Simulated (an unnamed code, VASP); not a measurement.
**Ag in VASP and in the unnamed code**

Contents of INCAR:

```
ALGO     = Normal         # electronic algorithm
EDIFF    = 1E-6           # SCF threshold, eV
ENCUT    = 520            # plane-wave cutoff, eV
GGA      = PS             # functional
ISIF     = 2              # what is computed and relaxed
ISMEAR   = 0              # smearing method
LASPH    = T              # aspherical terms in the spheres
LCHARG   = F              # write CHGCAR
LREAL    = F              # projectors in reciprocal space
LWAVE    = F              # write WAVECAR
NBANDS   = 12             # bands
NELM     = 80             # most SCF steps
PREC     = Accurate       # precision mode
SIGMA    = 0.15           # smearing width, eV
```

Contents of KPOINTS:

```
k-points
0
Gamma
  20 20 20
```

The input POSCAR:

```
Ag
1.0
   -1.6970453500      1.6970453500      1.6970453500
    1.6970453500     -1.6970453500      1.6970453500
    1.6970453500      1.6970453500     -1.6970453500
Ag
1
Direct
    0.0000000000      0.0000000000      0.0000000000
```

Input for the unnamed code:

```yaml
crystal:
  lattice:
    - [-1.69704535, 1.69704535, 1.69704535]
    - [1.69704535, -1.69704535, 1.69704535]
    - [1.69704535, 1.69704535, -1.69704535]
  atoms:
    - { symbol: Ag, position: [0.0, 0.0, 0.0] }
basis:
  ecutwfc: 420
kpoints:
  mp_grid: { grid: [20, 20, 20] }
hamiltonian:
  xc: pbesol
scf:
  occupations: { method: gaussian, width: 0.15 }
output:
  forces: true
  stress: true
  eigenvalues: true
```

Change from the starting cell: strain +0.025 along x and y, +0.025 along z, atoms carried along.

Alike in both runs: task single point; functional PBEsol; k mesh 20 × 20 × 20; occupations gaussian, width 0.15 eV; no spin polarisation.

|  | VASP | unnamed code |
| --- | --- | --- |
| version | VASP 6.6.1 | unnamed code |
| potentials or method | VASP PAW PBE potentials, release 64 (Ag) | scalar-relativistic, plane waves, PAW |
| plane-wave cutoff (eV) | 520 | 420 |
| valence electrons in the cell | 11 | 19 |

The unnamed code gave:

- gap on the k mesh at the Fermi level (eV): none
- pressure (GPa): -11.3

What did VASP give for the same quantities?

gap on the k mesh at the Fermi level (eV): none; pressure (GPa): -11.4.

VASP's potentials were made for PBE, not for PBEsol. A gap of «none» marks a metal or a gap that the smearing closes. VASP's potentials hold 11 valence electrons a cell and the unnamed code's 19, so a difference there can come from the potentials and not from the codes.

Cost of the runs:

|  | VASP | unnamed code |
| --- | --- | --- |
| wall time | not given | 7.4 s |
| run on | 1 core | 1 thread |
| processor | Intel Xeon 6975P-C (Granite Rapids) | Intel Xeon at 2.5 GHz (Skylake/Cascade Lake) |
| launch command | `mpirun -np 1 vasp_std > vasp.out` | `dft run input.yaml --threads 1 --pin off --max-ram 2560MiB --backend cpu --events-out ev --progress --plain --runs-dir out` |

Each run was timed once on a shared host, so it is rough. A time includes anything else that the run computed. The unnamed code was a development build.
